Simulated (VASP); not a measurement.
Set up this calculation in VASP 6.6.1, as the native input.

```
Task                   : single point
Functional             : PBE
Potentials or basis    : VASP PAW PBE potentials, release 64 (Cu, I)
Cutoff                 : 600 eV
k mesh                 : 6 × 6 × 4
Occupations            : gaussian, width 0.02 eV
Spin                   : no spin polarisation
Dipole correction      : no
Further INCAR settings : ALGO = Normal; EDIFF = 1e-06; NBANDS = 26
```

The structure of CuI lies in POSCAR:

```
CuI
1.0
    4.3886829593      0.0000000000      0.0000000000
   -2.1943414796      3.8007109319      0.0000000000
    0.0000000000      0.0000000000      8.2025839977
Cu I
2 2
Direct
    0.3333333333      0.6666666667      0.2500000000
    0.6666666667      0.3333333333      0.7500000000
    0.3333333333      0.6666666667      0.7500000000
    0.6666666667      0.3333333333      0.2500000000
```

These files were run (other wordings do the same):

INCAR

```
ALGO = Normal ; EDIFF = 1E-6
ENCUT = 600 ; GGA = PE
GGA_COMPAT = F ; ISIF = 2
ISMEAR = 0 ; LASPH = T
LCHARG = F ; LREAL = F
LWAVE = F ; NBANDS = 26
NELM = 120 ; PREC = Accurate
SIGMA = 0.02
```

KPOINTS

```
k-points
0
Gamma
  6 6 4
```

Potentials or basis: VASP PAW PBE potentials, release 64 (Cu, I).

Run with:

```sh
$ cat potpaw_PBE.64/Cu/POTCAR potpaw_PBE.64/I/POTCAR > POTCAR
$ mpirun -np 1 vasp_std > vasp.out
```

Results of the run:

| Property | Result |
| --- | --- |
| Pressure | 0.0 GPa |
| Band gap on the k mesh | 1.17 eV |

Caveat: spin-orbit coupling is left out, which moves the levels of the heavy elements.

Wall time 4.2 min on 1 thread of Oxide Virtual Turin-like Processor, on a shared host, peak memory 0.29 GiB.
